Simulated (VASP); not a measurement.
# Mg3Cd2Te3 (Pmmm) in VASP: a series of runs

Mg3Cd2Te3 is run at these levels: PBE; tasks: relaxation of cell and atoms.

All numbers are computed with VASP 6.6.1; they aren't measurements. Logs are shortened: lines on timing, memory, paths and dates and some standing lists are left out, and cuts for length are marked.

## (1) The cell of the first run

It takes space group Pmmm (No. 47, orthorhombic). The conventional cell has a = 4.649 Å, b = 4.654 Å, c = 9.081 Å, α = 90.00°, β = 90.00°, γ = 90.00°. Within 4.2 Å of Mg (site symmetry mmm) lie 4 Cd at 3.20 Å and 4 Te at 3.23 Å and 4 Mg at 3.29 Å. Within 4.3 Å of Mg (site symmetry mmm) lie 8 Te at 3.27 to 3.29 Å and 4 Cd at 3.31 Å. Mg (site symmetry mmm) has 4 Cd at 3.20 Å and 4 Te at 3.23 Å and 4 Mg at 3.29 Å within 4.2 Å. Within 4.2 Å of Cd (site symmetry mm2) lie 6 Mg at 3.20 to 3.31 Å and 6 Te at 3.29 to 3.30 Å. Te (site symmetry mm2) has 6 Mg at 3.23 to 3.27 Å and 2 Te at 3.27 Å and 4 Cd at 3.29 Å within 4.2 Å. Within 4.3 Å of Te (site symmetry mmm) lie 4 Te at 3.27 Å and 4 Mg at 3.29 Å and 4 Cd at 3.30 Å.

The cell was generated, and may not be a known phase.

## (2) Relaxation of cell and atoms, PBE

The input, INCAR:

```
SYSTEM = Mg3Cd2Te3
  PREC = Accurate
  ENCUT = 600
  EDIFF = 1E-6
  ISMEAR = 0
  SIGMA = 0.2
  LREAL = .False.
  LASPH = .True.
  NELM = 80
  ALGO = Fast
  ISIF = 3
  LWAVE = .False.
  LCHARG = .False.
  GGA = PE
  IBRION = 2
  NSW = 36
  EDIFFG = -0.08
```

The input, KPOINTS:

```
regular mesh
0
Gamma
  4 4 2
  0 0 0
```

The input, POSCAR:

```
Mg3Cd2Te3
1.0
    4.6491979500      0.0000000000      0.0000000000
    0.0000000000      4.6537158400      0.0000000000
    0.0000000000      0.0000000000      9.0811574300
Mg Cd Te
3 2 3
Direct
    0.5000000000      0.0000000000      0.0000000000
    0.0000000000      0.5000000000      0.5000000000
    0.0000000000      0.5000000000      0.0000000000
    0.0000000000      0.0000000000      0.2413940000
    0.0000000000      0.0000000000      0.7586060000
    0.5000000000      0.5000000000      0.2466020100
    0.5000000000      0.5000000000      0.7533979900
    0.5000000000      0.0000000000      0.5000000000
```

Potentials or basis: VASP PAW PBE potentials, release 64 (Mg, Cd, Te).

Run with:

```sh
$ cat potpaw_PBE.64/Mg/POTCAR potpaw_PBE.64/Cd/POTCAR potpaw_PBE.64/Te/POTCAR > POTCAR
$ mpirun -np 1 vasp_std > vasp.out
```

OUTCAR:

```text
SYSTEM = Mg3Cd2Te3
   PREC = Accurate
   ENCUT = 600
   EDIFF = 1E-6
   ISMEAR = 0
   LREAL = .False.
   LASPH = .True.
   NELM = 80
   ISIF = 3
   GGA = PE
   IBRION = 2
   NSW = 36
   EDIFFG = -0.08

 ion  position               nearest neighbor table
   1  0.500  0.000  0.000-   4 3.20   5 3.20   4 3.20   5 3.20   6 3.23   7 3.23   6 3.23   7 3.23
                             3 3.29   3 3.29   3 3.29   3 3.29
   2  0.000  0.500  0.500-   6 3.27   7 3.27   6 3.27   7 3.27   8 3.29   8 3.29   8 3.29   8 3.29
                             4 3.31   4 3.31   5 3.31   5 3.31
   3  0.000  0.500  0.000-   4 3.20   5 3.20   4 3.20   5 3.20   6 3.23   7 3.23   6 3.23   7 3.23
                             1 3.29   1 3.29   1 3.29   1 3.29
   4  0.000  0.000  0.241-   1 3.20   1 3.20   3 3.20   3 3.20   6 3.29   6 3.29   6 3.29   6 3.29
                             8 3.30   8 3.30   2 3.31   2 3.31
   5  0.000  0.000  0.759-   1 3.20   1 3.20   3 3.20   3 3.20   7 3.29   7 3.29   7 3.29   7 3.29
                             8 3.30   8 3.30   2 3.31   2 3.31
   6  0.500  0.500  0.247-   3 3.23   3 3.23   1 3.23   1 3.23   2 3.27   2 3.27   8 3.27   8 3.27
                             4 3.29   4 3.29   4 3.29   4 3.29
   7  0.500  0.500  0.753-   3 3.23   3 3.23   1 3.23   1 3.23   2 3.27   2 3.27   8 3.27   8 3.27
                             5 3.29   5 3.29   5 3.29   5 3.29
   8  0.500  0.000  0.500-   6 3.27   7 3.27   6 3.27   7 3.27   2 3.29   2 3.29   2 3.29   2 3.29
                             5 3.30   4 3.30   5 3.30   4 3.30

  LATTYP: Found a simple orthorhombic cell.
 ALAT       =     4.6491979500
 B/A-ratio  =     1.0009717569
 C/A-ratio  =     1.9532739900

  Lattice vectors:

 A1 = (   4.6491979500,   0.0000000000,   0.0000000000)
 A2 = (   0.0000000000,   4.6537158400,   0.0000000000)
 A3 = (   0.0000000000,   0.0000000000,   9.0811574300)

Analysis of symmetry for initial positions (statically):
=====================================================================
 Subroutine PRICEL returns:
 Original cell was already a primitive cell.

 Routine SETGRP: Setting up the symmetry group for a
 simple orthorhombic supercell.

 Subroutine GETGRP returns: Found  8 space group operations
 (whereof  8 operations were pure point group operations)
 out of a pool of  8 trial point group operations.

The static configuration has the point symmetry D_2h.

Analysis of symmetry for dynamics (positions and initial velocities):
=====================================================================
 Subroutine PRICEL returns:
 Original cell was already a primitive cell.

 Routine SETGRP: Setting up the symmetry group for a
 simple orthorhombic supercell.

 Subroutine GETGRP returns: Found  8 space group operations
 (whereof  8 operations were pure point group operations)
 out of a pool of  8 trial point group operations.

The dynamic configuration has the point symmetry D_2h.

 Subroutine INISYM returns: Found  8 space group operations
 (whereof  8 operations are pure point group operations),
 and found     1 'primitive' translations

----------------------------------------------------------------------------------------

                                     Primitive cell

  volume of cell :     196.4803

  direct lattice vectors                    reciprocal lattice vectors
     4.649197950  0.000000000  0.000000000     0.215090863  0.000000000  0.000000000
     0.000000000  4.653715840  0.000000000     0.000000000  0.214882050  0.000000000
     0.000000000  0.000000000  9.081157430     0.000000000  0.000000000  0.110118122

  length of vectors
     4.649197950  4.653715840  9.081157430     0.215090863  0.214882050  0.110118122

  position of ions in fractional coordinates (direct lattice)
     0.500000000  0.000000000  0.000000000
     0.000000000  0.500000000  0.500000000
     0.000000000  0.500000000  0.000000000
     0.000000000  0.000000000  0.241394000
     0.000000000  0.000000000  0.758606000
     0.500000000  0.500000000  0.246602010
     0.500000000  0.500000000  0.753397990
     0.500000000  0.000000000  0.500000000

  ion indices of the primitive-cell ions
   primitive index   ion index
                 1           1
                 2           2
                 3           3
                 4           4
                 5           5
                 6           6
                 7           7
                 8           8

----------------------------------------------------------------------------------------

 KPOINTS: regular mesh

Automatic generation of k-mesh.
 Grid dimensions read from file:
 generate k-points for:    4    4    2

 Generating k-lattice:

  Cartesian coordinates                     Fractional coordinates (reciprocal lattice)
     0.053772716  0.000000000  0.000000000     0.250000000  0.000000000  0.000000000
     0.000000000  0.053720513  0.000000000     0.000000000  0.250000000  0.000000000
[... 26 lines left out ...]
   total plane-waves  NPLWV = 128000
   dimension x,y,z NGX =    40 NGY =   40 NGZ =   80
   dimension x,y,z NGXF=    80 NGYF=   80 NGZF=  160
   ions per type =               3   2   3
   NGX,Y,Z   is equivalent  to a cutoff of  14.30, 14.29, 14.65 a.u.
   NGXF,Y,Z  is equivalent  to a cutoff of  28.61, 28.58, 29.29 a.u.
 SYSTEM =  Mg3Cd2Te3
   PREC   = accura    normal or accurate (medium, high low for compatibility)
   ISTART =      0    job   : 0-new  1-cont  2-samecut
   ICHARG =      2    charge: 1-file 2-atom 10-const
   ISPIN  =      1    spin polarized calculation?
   LNONCOLLINEAR =      F non collinear calculations
   LSORBIT =      F    spin-orbit coupling
   LASPH  =      T    aspherical Exc in radial PAW
   ENCUT  =  600.0 eV  44.10 Ry    6.64 a.u.   9.29  9.29 18.14*2*pi/ulx,y,z
   NELM   =     80;   NELMIN=  2; NELMDL= -5     # of ELM steps
   EDIFF  = 0.1E-05   stopping-criterion for ELM
   LREAL  =      F    real-space projection
   EDIFFG = -.8E-01   stopping-criterion for IOM
   NSW    =     36    number of steps for IOM
   IBRION =      2    ionic relax: 0-MD 1-quasi-New 2-CG
   NFREE  =      1    steps in history (QN), initial steepest desc. (CG)
   ISIF   =      3    stress and relaxation
   ISYM   =      2    0-nonsym 1-usesym 2-fastsym
   POTIM  = 0.5000    time-step for ionic-motion
   TEBEG  =    0.0;   TEEND  =   0.0 temperature during run
   PSTRESS=    0.0 pullay stress
   NELECT =      48.0000    total number of electrons
   NUPDOWN=      -1.0000    fix difference up-down
   EMIN   =  10.00;   EMAX   =-10.00  energy-range for DOS
   EFERMI =   0.00;   METHOD = LEGACY
   ISMEAR =     0;   SIGMA  =   0.20  broadening in eV -4-tet -1-fermi 0-gaus
   EFERMI_NEDOS =   21; number of points for ismear=-14 and -15
   IALGO  =     68    algorithm
   IMIX   =      4    mixing-type and parameters
     AMIX     =   0.40;   BMIX     =  1.00
     AMIX_MAG =   1.60;   BMIX_MAG =  1.00
  volume/ion in A,a.u.               =      24.56       165.74
  Fermi-wavevector in a.u.,A,eV,Ry     =   1.023408  1.933961 14.250256  1.047364
  Thomas-Fermi vector in A             =   2.157140
   LORBIT       =      0    0 simple, 1 ext, 2 COOP (PROOUT), +10 PAW based schemes
   GGA     = PE    functional components
   LHFCALC =     F    Hartree Fock is set to
   AEXX    =    0.0000 exact exchange contribution
   IVDW    =     0    specifies the selected vdW correction
   LEPSILON=     F    determine dielectric tensor
   LRPA    =     F    only Hartree local field effects (RPA)
 conjugate gradient relaxation of ions
 non-spin polarized calculation
 RMM-DIIS sequential band-by-band and
 Gauss-broadening in eV      SIGMA  =   0.20
  energy-cutoff  :      600.00
  volume of cell :      196.48
 maximum number of plane-waves:      6609
 NGX is ok and might be reduce to    40

--------------------------------------- Ionic step        1  -------------------------------------------

 number of electron      48.0000005 magnetization

 Free energy of the ion-electron system (eV)
  ---------------------------------------------------
  ext. energy  EPLUGINS =         0.00000000
  ---------------------------------------------------
  free energy    TOTEN  =       -16.11859302 eV

  energy without entropy =      -16.04009089  energy(sigma->0) =      -16.07934195

------------------------ aborting loop because EDIFF is reached ----------------------------------------

  FORCE on cell =-STRESS in cart. coord.  units (eV):
  Direction    XX          YY          ZZ          XY          YZ          ZX
  --------------------------------------------------------------------------------------
  -------------------------------------------------------------------------------------
  Total       -0.0033453      4.7677050      2.2945081      0.0000000      0.0000000      0.0000000
  in kB       -0.0272790     38.8777264     18.7103138      0.0000000      0.0000000      0.0000000
  external PRESSURE =      19.1869204 kB  Pullay stress =       0.0000000 kB
[... 107 lines left out ...]
  FREE ENERGIE OF THE ION-ELECTRON SYSTEM (eV)
  ---------------------------------------------------
  free  energy   TOTEN  =       -16.5848875037 eV

  energy  without entropy=      -16.4961235366  energy(sigma->0) =      -16.54050552

[... ionic steps 4 to 9 ...]

--------------------------------------- Ionic step       10  -------------------------------------------

 number of electron      48.0000001 magnetization

------------------------ aborting loop because EDIFF is reached ----------------------------------------
[... 79 lines left out ...]
--------------------------------------- Ionic step       12  -------------------------------------------

 number of electron      48.0000000 magnetization

 Free energy of the ion-electron system (eV)
  ---------------------------------------------------
  ext. energy  EPLUGINS =         0.00000000
  ---------------------------------------------------
  free energy    TOTEN  =       -17.18350737 eV

  energy without entropy =      -17.11725603  energy(sigma->0) =      -17.15038170

 E-fermi :   4.8083     XC(G=0):  -9.4441

 val. band max:        4.8050170351   @ k =   0.0000   0.0000   0.0000
 cond. band min:       4.8234726102   @ k =   0.2500   0.2500   0.0000
 fundamental gap:      0.0184555751
 Fermi energy:         4.8083166320

 k-point     1 :       0.0000    0.0000    0.0000
  band No.  band energies     occupation
      1      -7.4617      2.00000
      2      -6.8270      2.00000
      3      -6.3818      2.00000
      4      -4.0158      2.00000
      5      -4.0046      2.00000
      6      -3.9625      2.00000
[... 600 lines left out ...]
  FREE ENERGIE OF THE ION-ELECTRON SYSTEM (eV)
  ---------------------------------------------------
  free  energy   TOTEN  =       -17.1835073736 eV

  energy  without entropy=      -17.1172560312  energy(sigma->0) =      -17.15038170

 reached required accuracy - stopping structural energy minimisation
```

It took 11 min on 1 thread of AMD EPYC 9R45 (Zen 5), shared host; peak memory 0.42 GiB.

Results:

```
Free energy                           : -17.1835 eV
Relaxed volume                        : 25.97 Å³/atom
Relaxed cell                          : a = 4.172 Å, b = 5.149 Å, c = 9.670 Å, α = 90.00°, β = 90.00°, γ = 90.00°
Space group after relaxing (to 0.1 Å) : Pmmm (No. 47)
Energy gained by relaxing             : 133.1 meV/atom
Ionic steps                           : 12
Pressure after relaxing               : 0.2 GPa
Largest force after relaxing          : 0.061 eV/Å
Band gap on the k mesh                : zero (bands 24 and 25 overlap by 1.74 eV)
```

Forces on the atoms (eV/Å):
```
Mg   0.000  0.000  0.000
Mg   0.000  0.000  0.000
Mg   0.000  0.000  0.000
Cd   0.000  0.000  0.061
Cd   0.000  0.000 -0.061
Te   0.000  0.000 -0.059
Te   0.000  0.000  0.059
Te   0.000  0.000  0.000
```

Step by step:
| step | energy change (eV) | largest force (eV/Å) | pressure (GPa) | volume (Å³) |
| --- | --- | --- | --- | --- |
| 1 | 0.0000 | 1.3405 | 1.92 | 196.48 |
| 2 | -0.2740 | 1.1308 | -0.18 | 204.92 |
| 3 | -0.4663 | 0.9777 | -2.29 | 217.46 |
| 4 | -0.7170 | 0.8047 | -1.66 | 213.99 |
| 5 | -0.9448 | 0.6017 | 1.61 | 202.99 |
| 6 | -0.9894 | 0.1818 | 0.12 | 207.06 |
| 7 | -0.9948 | 0.2088 | 0.43 | 206.16 |
| 8 | -1.0253 | 0.1960 | 0.26 | 207.48 |
| 9 | -1.0483 | 0.1708 | -0.04 | 209.90 |
| 10 | -1.0566 | 0.1355 | -0.08 | 209.66 |
| 11 | -1.0621 | 0.0953 | -0.16 | 209.27 |
| 12 | -1.0649 | 0.0613 | 0.16 | 207.72 |

Final structure:
```yaml
crystal:
  lattice:
    - [4.17206, 0.00000, 0.00000]
    - [0.00000, 5.14857, 0.00000]
    - [0.00000, 0.00000, 9.67045]
  atoms:
    - { symbol: Mg, position: [0.50000, 0.00000, 0.00000] }
    - { symbol: Mg, position: [0.00000, 0.50000, 0.50000] }
    - { symbol: Mg, position: [0.00000, 0.50000, 0.00000] }
    - { symbol: Cd, position: [0.00000, 0.00000, 0.24125] }
    - { symbol: Cd, position: [0.00000, 0.00000, 0.75875] }
    - { symbol: Te, position: [0.50000, 0.50000, 0.20483] }
    - { symbol: Te, position: [0.50000, 0.50000, 0.79517] }
    - { symbol: Te, position: [0.50000, 0.00000, 0.50000] }
```

Caveat: spin-orbit coupling is left out, which moves the levels of the heavy elements; the relaxation stopped at a loose force limit of 0.08 eV/Å, so its end isn't a converged minimum.

## (3) Relaxation of cell and atoms, PBE

This run uses another cell than the first one, of 24.86 Å³/atom.

The input, INCAR:

```
SYSTEM = Mg3Cd2Te3
  ALGO = Fast
  EDIFF = 1E-6
  EDIFFG = -0.08
  ENCUT = 600
  GGA = PE
  IBRION = 2
  ISIF = 3
  ISMEAR = 0
  LASPH = .True.
  LCHARG = .False.
  LREAL = .False.
  LWAVE = .False.
  NELM = 60
  NSW = 36
  PREC = Accurate
  SIGMA = 0.2
```

The input, KPOINTS:

```
k-points
0
Gamma
  4 4 2
  0 0 0
```

The input, POSCAR:

```
Mg3Cd2Te3
1.0
    4.6513891400      0.0000000000      0.0000000000
    0.0000000000      4.6737862800      0.0000000000
    0.0000000000      0.0000000000      9.1487532200
Mg Cd Te
3 2 3
Direct
    0.5000000000      0.5000000000      0.7485539900
    0.5000000000      0.5000000000      0.2514460100
    0.5000000000      0.0000000000      0.0000000000
    0.0000000000      0.0000000000      0.7506060000
    0.0000000000      0.0000000000      0.2493940000
    0.5000000000      0.0000000000      0.5000000000
    0.0000000000      0.5000000000      0.0000000000
    0.0000000000      0.5000000000      0.5000000000
```

Potentials or basis: VASP PAW PBE potentials, release 64 (Mg, Cd, Te).

Run with:

```sh
$ cat potpaw_PBE.64/Mg/POTCAR potpaw_PBE.64/Cd/POTCAR potpaw_PBE.64/Te/POTCAR > POTCAR
$ mpirun -np 1 vasp_std > vasp.out
```

Run time: 19 min. Hardware: 1 thread of AMD EPYC 9R45 (Zen 5), shared host; peak memory 0.44 GiB.

Results (log left out):

* Free energy: -16.7356 eV
* Relaxed volume: 27.71 Å³/atom
* Relaxed cell: a = 4.338 Å, b = 6.300 Å, c = 8.112 Å, α = 90.00°, β = 90.00°, γ = 90.00°
* Space group after relaxing (to 0.1 Å): Pmmm (No. 47)
* Energy gained by relaxing: 119.4 meV/atom
* Ionic steps: 25
* Pressure after relaxing: 0.1 GPa
* Largest force after relaxing: 0.073 eV/Å
* Band gap on the k mesh: zero (bands 24 and 25 overlap by 1.66 eV)

Forces on the atoms (eV/Å):
```
Mg   0.000  0.000 -0.073
Mg   0.000  0.000  0.073
Mg   0.000  0.000  0.000
Cd   0.000  0.000 -0.030
Cd   0.000  0.000  0.030
Te   0.000  0.000  0.000
Te   0.000  0.000  0.000
Te   0.000  0.000  0.000
```

Stress tensor (GPa, compression positive):
```
-0.03  0.00  0.00
 0.00  0.22  0.00
 0.00  0.00  0.09
```

Step by step:
```
step  energy change (eV)  largest force (eV/Å)  pressure (GPa)  volume (Å³)
   1              0.0000                0.3103            1.93       198.89
   2             -0.0822                0.2151           -0.01       207.62
   3             -0.0871                0.1858           -0.60       210.73
   4             -0.1356                0.1303           -0.63       210.81
   5             -0.2953                0.1771           -0.60       210.63
   6             -0.5289                0.3104            0.23       208.44
   7              0.7266                1.8088            7.95       197.27
   8             -0.5479                0.3754            0.52       207.76
   9             -0.5379                0.5162            1.09       206.60
  10             -0.5488                0.4487            0.80       207.16
  11             -0.5840                0.4993            0.75       208.94
  12             -0.6009                0.5671            0.83       210.94
  13             -0.6520                0.5176            0.42       213.49
  14             -0.7581                0.4015           -0.76       221.13
  15             -0.7789                0.2134           -2.42       236.38
  16             -0.8003                0.2901           -1.75       229.01
  17             -0.8431                0.2480           -1.58       228.57
  18             -0.9252                0.1682           -1.00       227.02
  19             -0.9308                0.1626           -0.72       226.36
  20             -0.9308                0.1638           -0.78       226.50
  21             -0.9454                0.1337           -0.45       224.44
  22             -0.9541                0.0864            0.09       221.49
  23             -0.9542                0.0827            0.14       221.27
  24             -0.9542                0.0844            0.12       221.38
  25             -0.9552                0.0728            0.09       221.70
```

Final structure:
```
Mg Cd Te
1.0
     4.33787    0.00000    0.00000
     0.00000    6.30044    0.00000
     0.00000    0.00000    8.11199
Mg Cd Te
3 2 3
Direct
  0.50000 0.50000 0.73536
  0.50000 0.50000 0.26464
  0.50000 0.00000 0.00000
  0.00000 0.00000 0.75321
  0.00000 0.00000 0.24679
  0.50000 0.00000 0.50000
  0.00000 0.50000 0.00000
  0.00000 0.50000 0.50000
```

Levels at points of the mesh, in eV from the Fermi level:
```
           k point  band 20  band 21  band 22  band 23  band 24  band 25  band 26  band 27  band 28  band 29
(0.00, 0.00, 0.00)    -1.54    -1.44    -0.69     0.03     0.25     0.77     1.04     1.06     2.47     2.80
(0.50, 0.00, 0.00)    -2.25    -1.73    -1.51    -1.03    -0.91    -0.89    -0.09     1.06     1.91     3.34
(0.00, 0.50, 0.00)    -1.42    -1.41    -1.28    -0.51     0.25     0.40     1.96     2.10     2.38     2.92
(0.50, 0.50, 0.00)    -2.12    -2.02    -0.97    -0.82    -0.42    -0.32     0.71     2.04     2.68     3.46
(0.00, 0.00, 0.50)    -1.80    -1.67    -1.34    -0.65     0.77     1.20     1.22     1.59     1.84     2.83
(0.50, 0.00, 0.50)    -2.29    -2.23    -2.12    -2.11    -0.38     0.34     0.69     1.04     1.65     2.02
(0.00, 0.50, 0.50)    -1.83    -1.73    -1.36    -1.24     0.06     0.45     2.27     2.36     2.80     3.34
(0.50, 0.50, 0.50)    -2.80    -0.43    -0.39    -0.33    -0.26     0.20     0.30     0.70     0.75     2.05
```

Caveat: a cell axis changed by over 15 % at a fixed basis, so the end point is rough; spin-orbit coupling is left out, which moves the levels of the heavy elements; the relaxation stopped at a loose force limit of 0.08 eV/Å, so its end isn't a converged minimum.
